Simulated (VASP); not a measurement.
# AlPH2 in VASP: notebook

The runs below take AlPH2 through single point, with PBE+D3(BJ).

All numbers are computed with VASP 6.6.1; they aren't measurements. Logs are shortened: lines on timing, memory, paths and dates and some standing lists are left out, and cuts for length are marked.

### 1 The cell of the first run

The cell holds a slab with vacuum, 4 atoms: a = 3.906 Å, b = 3.906 Å, c = 32.000 Å, α = 90.00°, β = 90.00°, γ = 120.00°.

### 2 Single point, PBE+D3(BJ)

The input, INCAR:

```
SYSTEM = AlPH2
PREC = Accurate
ENCUT = 400
EDIFF = 1E-6
ISMEAR = 0
SIGMA = 0.1
LREAL = .False.
LASPH = .True.
NELM = 120
ALGO = Normal
ISIF = 2
LWAVE = .False.
LCHARG = .False.
LDIPOL = .True.
IDIPOL = 3
DIPOL = 0.5 0.5 0.501
GGA = PE
IVDW = 12
NBANDS = 13
GGA_COMPAT = .False.
NELMDL = -8
```

The input, KPOINTS:

```
regular mesh
0
Gamma
  6 6 1
  0 0 0
```

The input, POSCAR:

```
AlPH2
1.0
    3.9064435105      0.0000000000      0.0000000000
   -1.9532217553      3.3830793186      0.0000000000
    0.0000000000      0.0000000000     32.0000000000
Al P H
1 1 2
Direct
    0.3333333333      0.6666666667      0.5121913007
    0.6666666667      0.3333333333      0.4874453354
    0.3333333333      0.6666666667      0.5617460076
    0.6666666667      0.3333333333      0.4429923563
```

Potentials or basis: VASP PAW PBE potentials, release 64 (Al, P, H).

Launch:

```bash
$ cat potpaw_PBE.64/Al/POTCAR potpaw_PBE.64/P/POTCAR potpaw_PBE.64/H/POTCAR > POTCAR
$ mpirun -np 1 vasp_std > vasp.out
```

OUTCAR:

```text
SYSTEM = AlPH2
   PREC = Accurate
   ENCUT = 400
   EDIFF = 1E-6
   ISMEAR = 0
   LREAL = .False.
   LASPH = .True.
   NELM = 120
   ISIF = 2
   GGA = PE
   IVDW = 12
   NELMDL = -8
 IVDW          = 12

 ion  position               nearest neighbor table
   1  0.333  0.667  0.512-   3 1.59   2 2.39   2 2.39   2 2.39
   2  0.667  0.333  0.487-   4 1.42   1 2.39   1 2.39   1 2.39
   3  0.333  0.667  0.562-   1 1.59
   4  0.667  0.333  0.443-   2 1.42

  LATTYP: Found a hexagonal cell.
 ALAT       =     3.9064435105
 C/A-ratio  =     8.1915941992

  Lattice vectors:

 A1 = (   3.9064435105,   0.0000000000,   0.0000000000)
 A2 = (  -1.9532217553,   3.3830793186,   0.0000000000)
 A3 = (   0.0000000000,   0.0000000000,  32.0000000000)

Analysis of symmetry for initial positions (statically):
=====================================================================
 Subroutine PRICEL returns:
 Original cell was already a primitive cell.

 Routine SETGRP: Setting up the symmetry group for a
 hexagonal supercell.

 Subroutine GETGRP returns: Found  6 space group operations
 (whereof  6 operations were pure point group operations)
 out of a pool of 24 trial point group operations.

The static configuration has the point symmetry C_3v.

Analysis of symmetry for dynamics (positions and initial velocities):
=====================================================================
 Subroutine PRICEL returns:
 Original cell was already a primitive cell.

 Routine SETGRP: Setting up the symmetry group for a
 hexagonal supercell.

 Subroutine GETGRP returns: Found  6 space group operations
 (whereof  6 operations were pure point group operations)
 out of a pool of 24 trial point group operations.

The dynamic configuration has the point symmetry C_3v.

 Subroutine INISYM returns: Found  6 space group operations
 (whereof  6 operations are pure point group operations),
 and found     1 'primitive' translations

----------------------------------------------------------------------------------------

                                     Primitive cell

  volume of cell :     422.9059

  direct lattice vectors                    reciprocal lattice vectors
     3.906443510  0.000000000  0.000000000     0.255987319  0.147794347  0.000000000
    -1.953221755  3.383079319  0.000000000     0.000000000  0.295588695  0.000000000
     0.000000000  0.000000000 32.000000000     0.000000000  0.000000000  0.031250000

  length of vectors
     3.906443510  3.906443511 32.000000000     0.295588695  0.295588695  0.031250000

  position of ions in fractional coordinates (direct lattice)
     0.333333333  0.666666667  0.512191301
     0.666666667  0.333333333  0.487445335
     0.333333333  0.666666667  0.561746008
     0.666666667  0.333333333  0.442992356

  ion indices of the primitive-cell ions
   primitive index   ion index
                 1           1
                 2           2
                 3           3
                 4           4

----------------------------------------------------------------------------------------

 KPOINTS: regular mesh

Automatic generation of k-mesh.
 Grid dimensions read from file:
 generate k-points for:    6    6    1

 Generating k-lattice:

  Cartesian coordinates                     Fractional coordinates (reciprocal lattice)
     0.042664553  0.024632391  0.000000000     0.166666667 -0.000000000  0.000000000
     0.000000000  0.049264782  0.000000000     0.000000000  0.166666667  0.000000000
     0.000000000  0.000000000  0.031250000     0.000000000  0.000000000  1.000000000

  Length of vectors
     0.049264782  0.049264782  0.031250000

  Shift w.r.t. Gamma in fractional coordinates (k-lattice)
     0.000000000  0.000000000  0.000000000

 Subroutine IBZKPT returns following result:
 ===========================================

 Found      7 irreducible k-points:

 Following reciprocal coordinates:
            Coordinates               Weight
  0.000000  0.000000  0.000000      1.000000
  0.166667 -0.000000  0.000000      6.000000
  0.333333 -0.000000  0.000000      6.000000
  0.500000 -0.000000  0.000000      3.000000
  0.166667  0.166667  0.000000      6.000000
  0.333333  0.166667  0.000000     12.000000
  0.333333  0.333333  0.000000      2.000000
   k-points           NKPTS =      7   k-points in BZ     NKDIM =      7   number of bands    NBANDS=     13
   number of dos      NEDOS =    301   number of ions     NIONS =      4
   total plane-waves  NPLWV = 164640
   dimension x,y,z NGX =    28 NGY =   28 NGZ =  210
   dimension x,y,z NGXF=    56 NGYF=   56 NGZF=  420
   ions per type =               1   1   2
   NGX,Y,Z   is equivalent  to a cutoff of  11.92, 11.92, 10.91 a.u.
   NGXF,Y,Z  is equivalent  to a cutoff of  23.83, 23.83, 21.82 a.u.
 SYSTEM =  AlPH2
   PREC   = accura    normal or accurate (medium, high low for compatibility)
   ISTART =      0    job   : 0-new  1-cont  2-samecut
   ICHARG =      2    charge: 1-file 2-atom 10-const
   ISPIN  =      1    spin polarized calculation?
   LNONCOLLINEAR =      F non collinear calculations
   LSORBIT =      F    spin-orbit coupling
   LASPH  =      T    aspherical Exc in radial PAW
   ENCUT  =  400.0 eV  29.40 Ry    5.42 a.u.   6.37  6.37 52.18*2*pi/ulx,y,z
   NELM   =    120;   NELMIN=  2; NELMDL= -8     # of ELM steps
   EDIFF  = 0.1E-05   stopping-criterion for ELM
   LREAL  =      F    real-space projection
   EDIFFG = 0.1E-04   stopping-criterion for IOM
   NSW    =      0    number of steps for IOM
   IBRION =     -1    ionic relax: 0-MD 1-quasi-New 2-CG
   NFREE  =      0    steps in history (QN), initial steepest desc. (CG)
   ISIF   =      2    stress and relaxation
   ISYM   =      2    0-nonsym 1-usesym 2-fastsym
   POTIM  = 0.5000    time-step for ionic-motion
   TEBEG  =    0.0;   TEEND  =   0.0 temperature during run
   PSTRESS=    0.0 pullay stress
   NELECT =      10.0000    total number of electrons
   NUPDOWN=      -1.0000    fix difference up-down
   EMIN   =  10.00;   EMAX   =-10.00  energy-range for DOS
   EFERMI =   0.00;   METHOD = LEGACY
   ISMEAR =     0;   SIGMA  =   0.10  broadening in eV -4-tet -1-fermi 0-gaus
   EFERMI_NEDOS =   21; number of points for ismear=-14 and -15
   IALGO  =     38    algorithm
   IMIX   =      4    mixing-type and parameters
     AMIX     =   0.40;   BMIX     =  1.00
     AMIX_MAG =   1.60;   BMIX_MAG =  1.00
  volume/ion in A,a.u.               =     105.73       713.48
  Fermi-wavevector in a.u.,A,eV,Ry     =   0.469887  0.887958  3.004084  0.220794
  Thomas-Fermi vector in A             =   1.461675
   LORBIT       =      0    0 simple, 1 ext, 2 COOP (PROOUT), +10 PAW based schemes
   GGA     = PE    functional components
   LHFCALC =     F    Hartree Fock is set to
   AEXX    =    0.0000 exact exchange contribution
   IVDW    =    12    specifies the selected vdW correction
   LEPSILON=     F    determine dielectric tensor
   LRPA    =     F    only Hartree local field effects (RPA)
 non-spin polarized calculation
 Gauss-broadening in eV      SIGMA  =   0.10
  energy-cutoff  :      400.00
  volume of cell :      422.91
 maximum number of plane-waves:      7743
 NGX is ok and might be reduce to    28
   NGX = 13   NGY = 13   NGZ =105

 number of electron      10.0000000 magnetization

 dipolmoment           0.000000      0.000000     -0.000000 electrons x Angstroem

 number of electron       9.9999998 magnetization

 dipolmoment           0.000000      0.000000      0.150561 electrons x Angstroem

 Free energy of the ion-electron system (eV)
  ---------------------------------------------------
  ext. energy  EPLUGINS =         0.00000000
  ---------------------------------------------------
  free energy    TOTEN  =       -16.50445137 eV

  energy without entropy =      -16.50445137  energy(sigma->0) =      -16.50445137

 E-fermi :  -4.4129     XC(G=0):  -1.5326

 val. band max:       -4.8744954455   @ k =   0.0000   0.0000   0.0000
 cond. band min:      -1.6831679603   @ k =   0.0000   0.0000   0.0000
 fundamental gap:      3.1913274852
 Fermi energy:        -4.4128929415

 k-point     1 :       0.0000    0.0000    0.0000
  band No.  band energies     occupation
      1     -15.5533      2.00000
      2      -9.9350      2.00000
      3      -6.4240      2.00000
      4      -4.8745      2.00000
      5      -4.8745      2.00000
      6      -1.6832      0.00000
      7      -0.8295      0.00000
      8       0.1573      0.00000
      9       0.6474      0.00000
     10       0.6474      0.00000
     11       0.7084      0.00000
     12       1.2688      0.00000
     13       1.7124      0.00000

 k-point     2 :       0.1667   -0.0000    0.0000
  band No.  band energies     occupation
      1     -15.3550      2.00000
      2      -9.8075      2.00000
      3      -6.6362      2.00000
      4      -5.9505      2.00000
      5      -5.1941      2.00000
      6      -0.9732      0.00000
      7      -0.5469      0.00000
      8       0.4762      0.00000
      9       0.6390      0.00000
     10       1.1010      0.00000
     11       1.4620      0.00000
     12       1.4929      0.00000
     13       1.9253      0.00000
[... 49 lines left out ...]
 k-point     6 :       0.3333    0.1667    0.0000
  band No.  band energies     occupation
      1     -14.5981      2.00000
      2      -9.4783      2.00000
      3      -8.4439      2.00000
      4      -6.7818      2.00000
      5      -5.9530      2.00000
      6      -0.4734      0.00000
      7       0.0716      0.00000
      8       0.4818      0.00000
      9       1.4299      0.00000
     10       2.4032      0.00000
     11       2.7851      0.00000
     12       3.2058      0.00000
     13       3.4556      0.00000

 k-point     7 :       0.3333    0.3333    0.0000
  band No.  band energies     occupation
      1     -14.4446      2.00000
      2      -9.3267      2.00000
      3      -8.5107      2.00000
      4      -7.5454      2.00000
      5      -5.9345      2.00000
      6      -0.0545      0.00000
      7       0.0718      0.00000
      8       0.9369      0.00000
      9       2.4407      0.00000
     10       2.5366      0.00000
     11       3.5115      0.00000
     12       3.9251      0.00000
     13       3.9967      0.00000

------------------------ aborting loop because EDIFF is reached ----------------------------------------

 vacuum level on the upper side and lower side of the slab       (xc-potential included)         1.000        -1.021

 Edisp (eV)   -0.34889

 E8    (eV) :    -0.1404

  FORCE on cell =-STRESS in cart. coord.  units (eV):
  Direction    XX          YY          ZZ          XY          YZ          ZX
  --------------------------------------------------------------------------------------
  -------------------------------------------------------------------------------------
  Total      -0.14495    -0.14495    -0.13179     0.00000     0.00000     0.00000
  in kB      -0.54913    -0.54913    -0.49927     0.00000     0.00000     0.00000
  external pressure =       -0.53 kB  Pullay stress =        0.00 kB

 VOLUME and BASIS-vectors are now :
 -----------------------------------------------------------------------------
  energy-cutoff  :      400.00
  volume of cell :      422.91
      direct lattice vectors                 reciprocal lattice vectors
     3.906443510  0.000000000  0.000000000     0.255987319  0.147794347  0.000000000
    -1.953221755  3.383079319  0.000000000     0.000000000  0.295588695  0.000000000
     0.000000000  0.000000000 32.000000000     0.000000000  0.000000000  0.031250000

 POSITION                                       TOTAL-FORCE (eV/Angst)
 -----------------------------------------------------------------------------------
     -0.00000      2.25539     16.39012         0.000000      0.000000     -0.011328
      1.95322      1.12769     15.59825        -0.000000     -0.000000     -0.016430
     -0.00000      2.25539     17.97587        -0.000000      0.000000      0.007076
      1.95322      1.12769     14.17576         0.000000      0.000000      0.020682
 -----------------------------------------------------------------------------------
    total drift:                               -0.000000     -0.000000     -0.000040

  FREE ENERGIE OF THE ION-ELECTRON SYSTEM (eV)
  ---------------------------------------------------
  free  energy   TOTEN  =       -16.8533394569 eV

  energy  without entropy=      -16.8533394569  energy(sigma->0) =      -16.85333946

 vacuum level on the upper side and lower side of the slab         2.079         0.019
```

It took 2 min on 1 thread of AMD EPYC 7R43 (Zen 3), shared host; peak memory 0.35 GiB.

What came out:

| Item | Value |
| --- | --- |
| Free energy | -16.8533 eV |
| Largest force | 0.021 eV/Å |
| Band gap on the k mesh | 3.19 eV, direct |
| Dispersion energy per atom | -0.087 eV |

Forces in eV/Å, atoms in the order of the input:
```
Al   0.000  0.000 -0.011
P    0.000  0.000 -0.016
H    0.000  0.000  0.007
H    0.000  0.000  0.021
```

### 3 Single point, PBE+D3(BJ)

This run uses another cell than the first one, of 69.71 Å³/atom, 0.659 times its volume.

The input, INCAR:

```
PREC = Accurate
ENCUT = 400
EDIFF = 1E-6
ISMEAR = 0
SIGMA = 0.05
LREAL = False
LASPH = True
NELM = 120
ALGO = Normal
ISIF = 2
LWAVE = False
LCHARG = False
LDIPOL = True
IDIPOL = 3
DIPOL = 0.5 0.5 0.278
GGA = PE
IVDW = 12
NBANDS = 13
GGA_COMPAT = False
NELMDL = -8
```

The input, KPOINTS:

```
regular mesh
0
Gamma
  9 9 1
```

The input, POSCAR:

```
AlPH2
1.0
    3.9064435105      0.0000000000      0.0000000000
   -1.9532217553      3.3830793186      0.0000000000
    0.0000000000      0.0000000000     21.1001168416
Al P H
1 1 2
Direct
    0.3333333333      0.6666666667      0.2945180952
    0.6666666667      0.3333333333      0.2569888770
    0.3333333333      0.6666666667      0.3696717369
    0.6666666667      0.3333333333      0.1895724100
```

Potentials or basis: VASP PAW PBE potentials, release 64 (Al, P, H).

Launch:

```bash
$ cat potpaw_PBE.64/Al/POTCAR potpaw_PBE.64/P/POTCAR potpaw_PBE.64/H/POTCAR > POTCAR
$ mpirun -np 1 vasp_std > vasp.out
```

Run time: 1.8 min. Hardware: 1 thread of AMD EPYC 7R43 (Zen 3), shared host; peak memory 0.28 GiB.

The run converged. Its results:

```yaml
Free_energy: -16.8573 eV
Largest_force: 0.021 eV/Å
Band_gap_on_the_k_mesh: 3.19 eV, direct
Dispersion_energy_per_atom: -0.087 eV
```

Forces on the atoms (eV/Å):
```
Al   0.000  0.000 -0.008
P    0.000  0.000 -0.020
H    0.000  0.000  0.007
H    0.000  0.000  0.021
```

Levels at points of the mesh, in eV from the valence-band top:
| k point | band 1 | band 2 | band 3 | band 4 | band 5 | band 6 | band 7 | band 8 | band 9 | band 10 |
| --- | --- | --- | --- | --- | --- | --- | --- | --- | --- | --- |
| (0.00, 0.00, 0.00) | -10.68 | -5.06 | -1.55 | 0.00 | 0.00 | 3.19 | 4.05 | 5.36 | 5.52 | 5.52 |

(Continued in part 2 of 2.)
